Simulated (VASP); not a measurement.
Input of a VASP 6.6.1 run:

File INCAR:

```
SYSTEM = InSb2
PREC = Accurate ; ENCUT = 600
EDIFF = 1E-6 ; ISMEAR = 0
SIGMA = 0.1 ; LREAL = .False.
LASPH = .True. ; NELM = 100
ALGO = Normal ; ISIF = 3
LWAVE = .False. ; LCHARG = .False.
GGA = PE ; IBRION = 2
NSW = 90 ; EDIFFG = -0.04
```

KPOINTS

```
regular mesh
0
Gamma
  6 6 6
  0 0 0
```

File POSCAR:

```
InSb2
1.0
    2.9923166180      1.7276148049      6.0314653396
   -2.9923166180      1.7276148049      6.0314653396
    0.0000000000     -3.4552296098      6.0314653396
In Sb
2 4
Direct
    0.1307571093      0.1307571093      0.1307571093
    0.8692428907      0.8692428907      0.8692428907
    0.5000000000      0.5000000000      0.0000000000
    0.0000000000      0.5000000000      0.5000000000
    0.5000000000      0.0000000000      0.5000000000
    0.5000000000      0.5000000000      0.5000000000
```

Potentials or basis: VASP PAW PBE potentials, release 64 (In_d, Sb).

Run with:

```console
$ cat potpaw_PBE.64/In_d/POTCAR potpaw_PBE.64/Sb/POTCAR > POTCAR
$ mpirun -np 1 vasp_std > vasp.out
```

Q: Predict the relaxed volume.

A: 30.91 Å³/atom.

Q: What does it give for the space group after relaxing (to 0.1 Å)?

A: R-3m (No. 166).

Q: Predict the relaxed cell.

A: a = 6.408 Å, b = 6.408 Å, c = 6.408 Å, α = 59.85°, β = 59.85°, γ = 59.85°.

Step by step:
```csv
step,energy change (eV),largest force (eV/Å),pressure (GPa),volume (Å³)
1,0.0000,0.0946,0.58,187.08
2,-0.3495,0.0690,-0.71,189.82
3,-0.5191,0.0390,-1.30,191.80
4,-0.5158,0.0506,-1.66,194.00
5,-0.5782,0.0414,-1.51,193.05
6,-0.6125,0.0622,0.56,182.61
7,-0.6189,0.0558,-0.06,185.46
8,-0.6189,0.0556,-0.10,185.61
9,-0.6199,0.0519,-0.05,185.34
10,-0.6203,0.0487,0.01,185.07
11,-0.6203,0.0482,0.02,185.03
12,-0.6208,0.0426,0.00,185.13
13,-0.6218,0.0355,-0.08,185.43
```

Time and hardware: the PBE cell relaxation behind this (6 atoms in its input) took 62 min of wall time on one MPI rank of Intel Xeon 8259CL. The host was shared with other jobs.
